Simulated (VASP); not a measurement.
# Ge (Fd-3m) in VASP: single point with PBE

Aim: the single point of Ge with PBE.

Everything below comes from runs of VASP 6.6.1. Logs are shortened: lines on timing, memory, paths and dates and some standing lists are left out, and cuts for length are marked.

**1. The cell of the first run**

It takes space group Fd-3m (No. 227, cubic). The conventional cell has a = 5.761 Å, b = 5.761 Å, c = 5.761 Å, α = 90.00°, β = 90.00°, γ = 90.00°. Within 3.3 Å of Ge (site symmetry -43m) lie 4 Ge at 2.49 Å.

**2. Single point, PBE**

POSCAR

```
Ge
1.0
    0.0000000000      2.8805274206      2.8805274206
    2.8805274206      0.0000000000      2.8805274206
    2.8805274206      2.8805274206      0.0000000000
Ge
2
Direct
    0.0000000000      0.0000000000      0.0000000000
    0.2500000000      0.2500000000      0.2500000000
```

INCAR.step1

```
ALGO = Normal
EDIFF = 1E-6
ENCUT = 410
GGA = PE
GGA_COMPAT = F
ISIF = 2
ISMEAR = 0
LASPH = T
LCHARG = T
LORBIT = 11
LREAL = F
LWAVE = F
NBANDS = 21
NEDOS = 2001
NELM = 120
PREC = Accurate
SIGMA = 0.1
```

KPOINTS.step1

```
k-points
0
Gamma
  12 12 12
```

INCAR.step2

```
ALGO = Normal
EDIFF = 1E-6
ENCUT = 410
GGA = PE
GGA_COMPAT = F
ICHARG = 11
ISIF = 2
ISMEAR = -5
LASPH = T
LCHARG = F
LORBIT = 11
LREAL = F
LWAVE = F
NBANDS = 21
NEDOS = 2001
NELM = 120
PREC = Accurate
SIGMA = 0.1
```

KPOINTS.step2

```
k-points
0
Gamma
  18 18 18
```

Potentials or basis: VASP PAW PBE potentials, release 64 (Ge_d).

The run is started by

```console
$ cat potpaw_PBE.64/Ge_d/POTCAR > POTCAR
$ cp INCAR.step1 INCAR
$ cp KPOINTS.step1 KPOINTS
$ mpirun -np 1 vasp_std > vasp.out
$ cp INCAR.step2 INCAR
$ cp KPOINTS.step2 KPOINTS
$ mpirun -np 1 vasp_std > vasp.out
```

OUTCAR:

```text
EDIFF = 1E-6
   ENCUT = 410
   GGA = PE
   ICHARG = 11
   ISIF = 2
   ISMEAR = -5
   LASPH = T
   LORBIT = 11
   LREAL = F
   NELM = 120
   PREC = Accurate

 ion  position               nearest neighbor table
   1  0.000  0.000  0.000-   2 2.49   2 2.49   2 2.49   2 2.49
   2  0.250  0.250  0.250-   1 2.49   1 2.49   1 2.49   1 2.49

  LATTYP: Found a face centered cubic cell.
 ALAT       =     5.7610548412

  Lattice vectors:

 A1 = (   0.0000000000,   2.8805274206,   2.8805274206)
 A2 = (   2.8805274206,   0.0000000000,   2.8805274206)
 A3 = (   2.8805274206,   2.8805274206,   0.0000000000)

Analysis of symmetry for initial positions (statically):
=====================================================================
 Subroutine PRICEL returns:
 Original cell was already a primitive cell.

 Routine SETGRP: Setting up the symmetry group for a
 face centered cubic supercell.

 Subroutine GETGRP returns: Found 48 space group operations
 (whereof 24 operations were pure point group operations)
 out of a pool of 48 trial point group operations.

The static configuration has the point symmetry T_d .
 The point group associated with its full space group is O_h .

Analysis of symmetry for dynamics (positions and initial velocities):
=====================================================================
 Subroutine PRICEL returns:
 Original cell was already a primitive cell.

 Routine SETGRP: Setting up the symmetry group for a
 face centered cubic supercell.

 Subroutine GETGRP returns: Found 48 space group operations
 (whereof 24 operations were pure point group operations)
 out of a pool of 48 trial point group operations.

The dynamic configuration has the point symmetry T_d .
 The point group associated with its full space group is O_h .

 Subroutine INISYM returns: Found 48 space group operations
 (whereof 24 operations are pure point group operations),
 and found     1 'primitive' translations

----------------------------------------------------------------------------------------

                                     Primitive cell

  volume of cell :      47.8020

  direct lattice vectors                    reciprocal lattice vectors
     0.000000000  2.880527421  2.880527421    -0.173579323  0.173579323  0.173579323
     2.880527421  0.000000000  2.880527421     0.173579323 -0.173579323  0.173579323
[... 89 lines left out ...]
   EDIFFG = 0.1E-04   stopping-criterion for IOM
   NSW    =      0    number of steps for IOM
   IBRION =     -1    ionic relax: 0-MD 1-quasi-New 2-CG
   NFREE  =      0    steps in history (QN), initial steepest desc. (CG)
   ISIF   =      2    stress and relaxation
   ISYM   =      2    0-nonsym 1-usesym 2-fastsym
   POTIM  = 0.5000    time-step for ionic-motion
   TEBEG  =    0.0;   TEEND  =   0.0 temperature during run
   PSTRESS=    0.0 pullay stress
   NELECT =      28.0000    total number of electrons
   NUPDOWN=      -1.0000    fix difference up-down
   EMIN   =  10.00;   EMAX   =-10.00  energy-range for DOS
   EFERMI =   0.00;   METHOD = LEGACY
   ISMEAR =    -5;   SIGMA  =   0.10  broadening in eV -4-tet -1-fermi 0-gaus
   EFERMI_NEDOS =   21; number of points for ismear=-14 and -15
   IALGO  =     38    algorithm
   IMIX   =      4    mixing-type and parameters
     AMIX     =   0.40;   BMIX     =  1.00
     AMIX_MAG =   1.60;   BMIX_MAG =  1.00
  volume/ion in A,a.u.               =      23.90       161.29
  Fermi-wavevector in a.u.,A,eV,Ry     =   1.369763  2.588477 25.527948  1.876251
  Thomas-Fermi vector in A             =   2.495610
   LORBIT       =     11    0 simple, 1 ext, 2 COOP (PROOUT), +10 PAW based schemes
   GGA     = PE    functional components
   LHFCALC =     F    Hartree Fock is set to
   AEXX    =    0.0000 exact exchange contribution
   IVDW    =     0    specifies the selected vdW correction
   LEPSILON=     F    determine dielectric tensor
   LRPA    =     F    only Hartree local field effects (RPA)
 non-spin polarized calculation
 Fermi weights with tetrahedron method with Bloechl corrections
  energy-cutoff  :      410.00
  volume of cell :       47.80
 maximum number of plane-waves:       934

 number of electron      27.9999983 magnetization

 Free energy of the ion-electron system (eV)
  ---------------------------------------------------
  ext. energy  EPLUGINS =         0.00000000
  ---------------------------------------------------
  free energy    TOTEN  =        -9.03793883 eV

  energy without entropy =       -9.03793883  energy(sigma->0) =       -9.03793883

 E-fermi :   4.4746     XC(G=0):  -9.6701

 val. band max:        4.4738034867   @ k =   0.0000   0.0000   0.0000
 cond. band min:       4.4738050644   @ k =   0.0000   0.0000   0.0000
 fundamental gap:      0.0000015777
 Fermi energy:         4.4745673599

 k-point     1 :       0.0000    0.0000    0.0000
  band No.  band energies     occupation
      1     -20.2645      2.00000
      2     -20.2645      2.00000
      3     -20.2645      2.00000
      4     -20.2320      2.00000
      5     -20.2320      2.00000
      6     -20.0498      2.00000
[... 565 lines left out ...]
     20      12.4914      0.00000
     21      13.3125      0.00000

 [... further k-points ...]

------------------------ aborting loop because EDIFF is reached ----------------------------------------

  FORCE on cell =-STRESS in cart. coord.  units (eV):
  Direction    XX          YY          ZZ          XY          YZ          ZX
  --------------------------------------------------------------------------------------
  -------------------------------------------------------------------------------------
  Total       -0.1966689     -0.1966689     -0.1966689     -0.0000000     -0.0000000     -0.0000000
  in kB       -6.5917439     -6.5917439     -6.5917439     -0.0000000     -0.0000000     -0.0000000
  external PRESSURE =      -6.5917439 kB  Pullay stress =       0.0000000 kB

 VOLUME and BASIS-vectors are now :
 -----------------------------------------------------------------------------
  energy-cutoff  :      410.00
  volume of cell :       47.80
      direct lattice vectors                 reciprocal lattice vectors
     0.000000000  2.880527421  2.880527421    -0.173579323  0.173579323  0.173579323
     2.880527421  0.000000000  2.880527421     0.173579323 -0.173579323  0.173579323
     2.880527421  2.880527421  0.000000000     0.173579323  0.173579323 -0.173579323

 POSITION                                       TOTAL-FORCE (eV/Angst)
 -----------------------------------------------------------------------------------
      0.00000      0.00000      0.00000         0.000000      0.000000      0.000000
      1.44026      1.44026      1.44026        -0.000000     -0.000000     -0.000000
 -----------------------------------------------------------------------------------
    total drift:                                0.000000      0.000000      0.000000

  FREE ENERGIE OF THE ION-ELECTRON SYSTEM (eV)
  ---------------------------------------------------
  free  energy   TOTEN  =        -9.0379388273 eV

  energy  without entropy=       -9.0379388273  energy(sigma->0) =       -9.03793883

 total charge

# of ion       s       p       d       tot
------------------------------------------
    1        1.136   1.209  10.015  12.361
    2        1.136   1.209  10.015  12.361
--------------------------------------------------
tot          2.273   2.418  20.031  24.722
```

OUTCAR.step1:

```text
EDIFF = 1E-6
   ENCUT = 410
   GGA = PE
   ISIF = 2
   ISMEAR = 0
   LASPH = T
   LORBIT = 11
[... 802 lines left out ...]
    total drift:                                0.000000      0.000000      0.000000

  FREE ENERGIE OF THE ION-ELECTRON SYSTEM (eV)
  ---------------------------------------------------
  free  energy   TOTEN  =        -9.0355206057 eV

  energy  without entropy=       -9.0350783806  energy(sigma->0) =       -9.03529949

 total charge

# of ion       s       p       d       tot
------------------------------------------
    1        1.136   1.209  10.015  12.360
    2        1.136   1.209  10.015  12.360
--------------------------------------------------
tot          2.273   2.417  20.031  24.720
```

OSZICAR.step1:

```text
N       E                     dE             d eps       ncg     rms          rms(c)
DAV:   1     0.179510510063E+03    0.17951E+03   -0.12873E+04  3408   0.313E+03
DAV:   2     0.171805660425E+02   -0.16233E+03   -0.15761E+03  3029   0.584E+02
DAV:   3    -0.827669155770E+01   -0.25457E+02   -0.25328E+02  3429   0.136E+02
DAV:   4    -0.909225513773E+01   -0.81556E+00   -0.81522E+00  3409   0.289E+01
DAV:   5    -0.910560668194E+01   -0.13352E-01   -0.13351E-01  3444   0.407E+00    0.296E+00
DAV:   6    -0.905852143016E+01    0.47085E-01   -0.18577E-02  3660   0.144E+00    0.176E+00
DAV:   7    -0.903371394327E+01    0.24807E-01   -0.40748E-02  3236   0.190E+00    0.142E-01
DAV:   8    -0.903533103915E+01   -0.16171E-02   -0.56612E-03  3389   0.962E-01    0.405E-02
DAV:   9    -0.903548947213E+01   -0.15843E-03   -0.24344E-04  3468   0.219E-01    0.152E-02
DAV:  10    -0.903551836689E+01   -0.28895E-04   -0.49454E-05  3882   0.646E-02    0.564E-03
DAV:  11    -0.903552065563E+01   -0.22887E-05   -0.67730E-06  3780   0.426E-02    0.160E-03
DAV:  12    -0.903552060566E+01    0.49973E-07   -0.42412E-07  2117   0.133E-02
   1 F= -.90355206E+01 E0= -.90352995E+01  d E =-.442225E-03
```

Run time: 90 s. Hardware: 1 thread of Intel Xeon (Emerald Rapids), shared host; peak memory 0.23 GiB.

What came out:

```
Valence electrons inside the program's atomic spheres : Ge 12.36
```
